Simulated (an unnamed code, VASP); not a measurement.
## Two plane-wave programs on GaSb

INCAR

```
PREC = Accurate
ENCUT = 520
EDIFF = 1E-6
ISMEAR = 0
SIGMA = 0.15
LREAL = F
LASPH = T
NELM = 60
ALGO = Normal
ISIF = 2
LWAVE = F
LCHARG = F
GGA = CA
NBANDS = 16
```

KPOINTS

```
Automatic mesh
0
Gamma
  18 18 18
```

File POSCAR:

```
GaSb
1.0
   -1.6915004801      2.4820553675      2.7778453659
    1.6915004801     -2.4820553675      2.7778453659
    1.6915004801      2.4820553675     -2.7778453659
Ga Sb
1 1
Direct
    0.0000000000      0.0000000000      0.0000000000
    0.5000000000      0.5000000000      0.0000000000
```

Input for the unnamed code:

```yaml
crystal:
  lattice:
    - [-1.6915004801, 2.4820553675, 2.7778453659]
    - [1.6915004801, -2.4820553675, 2.7778453659]
    - [1.6915004801, 2.4820553675, -2.7778453659]
  atoms:
    - { symbol: Ga, position: [0.0, 0.0, 0.0] }
    - { symbol: Sb, position: [0.5, 0.5, 0.0] }
basis:
  ecutwfc: 420
kpoints:
  mp_grid: { grid: [18, 18, 18] }
hamiltonian:
  xc: lda
  pseudopotentials: { kind: paw, paw: { folder: soft_1 } }
scf:
  occupations: { method: gaussian, width: 0.15 }
output:
  forces: true
  stress: true
  eigenvalues: true
  write_density: true
  write_potential: true
  elf: true
  volumetric_format: npy
```

Change from the starting cell: volume 23.325 Å^3 an atom, stretch along a over the lengths across it, relative to the relaxed cell 1.0835.

Alike in both runs: task single point; functional LDA; k mesh 18 × 18 × 18; occupations gaussian, width 0.15 eV; no spin polarisation.

```csv
,VASP,unnamed code
version,VASP 6.6.1,unnamed code
potentials or method,"VASP PAW LDA potentials, release 64 (Ga_d, Sb)","scalar-relativistic, plane waves, PAW"
plane-wave cutoff (eV),520,420
valence electrons in the cell,18,28
```

```csv
,VASP,unnamed code,unnamed code less VASP
gap on the k mesh at the Fermi level (eV),none,none,-
pressure (GPa),-2.6,-2.7,-0.10
"traceless stress, the component that is largest in VASP (GPa)",2.99,2.96,-0.035
```

The unnamed code warns that its potentials were made for another functional, while VASP's fit it. LDA's correlation is that of Perdew and Zunger in VASP and of Perdew and Wang (1992) in the unnamed code. A gap of «none» marks a metal or a gap that the smearing closes. VASP's potentials hold 18 valence electrons a cell and the unnamed code's 28, so a difference there can come from the potentials and not from the codes.

Spin-orbit coupling is off throughout.

How long it took:

|  | unnamed code | VASP |
| --- | --- | --- |
| wall time | 49 s | not given |
| run on | 2 threads | 1 core |
| processor | Arm Neoverse N1 | Intel Xeon 6975P-C (Granite Rapids) |
| launch command | `dft run input.yaml --threads 2 --pin off --max-ram 4096MiB --backend cpu --events-out ev --progress --plain --runs-dir out` | `mpirun -np 1 vasp_std > vasp.out` |

Each time is that of a single run on a host shared with other jobs, which can slow it. A run may also have computed things that aren't shown. The unnamed code was a development build.
